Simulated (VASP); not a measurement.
Set up this calculation in VASP 6.6.1, as the native input.

```
Task                   : single point
Functional             : LDA
Potentials or basis    : VASP PAW LDA potentials, release 64 (Ca_sv, H, Ga_d)
Cutoff                 : 520 eV
k mesh                 : 4 × 4 × 3
Occupations            : gaussian, width 0.1 eV
Spin                   : no spin polarisation
Dipole correction      : no
Further INCAR settings : ALGO = Normal; EDIFF = 1e-06; NBANDS = 33
```

The structure of CaGaH lies in POSCAR:

```
CaGaH
1.0
    3.6596290100      0.0419137300     -0.0349053900
    0.0419137300      3.6300212800      0.0563081100
   -0.0621874400      0.1003203000      6.4552928000
Ca H Ga
2 2 2
Direct
    0.0542751633      0.4820527723      0.1791292899
    0.5410681944      0.9275010910      0.8865116642
    0.0095902460      0.9683151840      0.0063428189
    0.5065668076      0.4795579905      0.9587410052
    0.9616138476      0.4617060519      0.6928047805
    0.4709522644      0.9806099682      0.2916117885
```

These files were run (other wordings do the same):

INCAR

```
PREC     = Accurate       # precision mode
ENCUT    = 520            # plane-wave cutoff, eV
EDIFF    = 1E-6           # SCF threshold, eV
ISMEAR   = 0              # smearing method
SIGMA    = 0.1            # smearing width, eV
LREAL    = F              # projectors in reciprocal space
LASPH    = T              # aspherical terms in the spheres
NELM     = 100            # most SCF steps
ALGO     = Normal         # electronic algorithm
ISIF     = 2              # what is computed and relaxed
LWAVE    = F              # write WAVECAR
LCHARG   = F              # write CHGCAR
NBANDS   = 33             # bands
```

KPOINTS

```
regular mesh
0
Gamma
  4 4 3
```

Potentials or basis: VASP PAW LDA potentials, release 64 (Ca_sv, H, Ga_d).

Command:

```bash
$ cat potpaw_LDA.64/Ca_sv/POTCAR potpaw_LDA.64/H/POTCAR potpaw_LDA.64/Ga_d/POTCAR > POTCAR
$ mpirun -np 1 vasp_std > vasp.out
```

It gave:

```
Pressure               : 20.3 GPa
Largest force          : 5.138 eV/Å
Band gap on the k mesh : zero (band 24 reaches 6.15 eV, above the bottom of band 25 at 4.37 eV)
```

Caveat: the k points lie up to 0.43 Å⁻¹ apart; forces of over 1 eV/Å act on the atoms, so gaps and moduli don't describe the material at rest.

Run time: 35 s on 1 thread of Intel(R) Xeon(R) 6975P-C (Granite Rapids) (shared host), peak memory 0.2 GiB.
